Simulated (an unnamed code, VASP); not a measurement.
## One calculation of GaN, two programs

File INCAR:

```
SYSTEM = GaN
PREC = Accurate ; ENCUT = 520
EDIFF = 1E-6 ; ISMEAR = 0
SIGMA = 0.05 ; LREAL = .FALSE.
LASPH = .TRUE. ; NELM = 60
ALGO = Normal ; ISIF = 2
LWAVE = .FALSE. ; LCHARG = .FALSE.
GGA = PS ; NBANDS = 16
```

The input KPOINTS:

```
Automatic mesh
0
G
  10 10 10
  0 0 0
```

The input POSCAR:

```
GaN
1.0
    0.0000000000      2.2535006075      2.2535006075
    2.2535006075      0.0000000000      2.2535006075
    2.2535006075      2.2535006075      0.0000000000
Ga N
1 1
Direct
   -0.0665631061     -0.0665631061      0.0194958824
    0.7500000000      0.7500000000      0.7500000000
```

Input for the unnamed code:

```yaml
crystal:
  lattice:
    - [0.0, 2.2535006075, 2.2535006075]
    - [2.2535006075, 0.0, 2.2535006075]
    - [2.2535006075, 2.2535006075, 0.0]
  atoms:
    - { symbol: Ga, position: [-0.0665631061, -0.0665631061, 0.0194958824] }
    - { symbol: "N", position: [0.75, 0.75, 0.75] }
basis:
  ecutwfc: 420
kpoints:
  mp_grid: { grid: [10, 10, 10] }
hamiltonian:
  xc: pbesol
scf:
  occupations: { method: gaussian, width: 0.05 }
output:
  forces: true
  stress: true
  eigenvalues: true
```

Alike in both runs: task single point; functional PBEsol; k mesh 10 × 10 × 10; occupations gaussian, width 0.05 eV; no spin polarisation.

|  | VASP | unnamed code |
| --- | --- | --- |
| version | VASP 6.6.1 | unnamed code |
| potentials or method | VASP PAW PBE potentials, release 64 (Ga_d, N), cutoff 520 eV | scalar-relativistic, plane waves, PAW |
| valence electrons in the cell | 18 | 18 |

The unnamed code gave:

```
gap on the k mesh at the Fermi level (eV)                     : 1.41
least direct gap on the mesh (eV)                             : 1.41
pressure (GPa)                                                : 13.6
traceless stress, the component that is largest in VASP (GPa) : 24.64
rms of the force components (eV/Å)                            : 3.987
```

Q: Which values does VASP return?

A: gap on the k mesh at the Fermi level (eV): 1.42; least direct gap on the mesh (eV): 1.42; pressure (GPa): 13.0; traceless stress, the component that is largest in VASP (GPa): 23.96; rms of the force components (eV/Å): 3.915.

VASP's potentials were made for PBE, not for PBEsol. Atom by atom the forces differ by 0.072 eV/Å (rms over components).
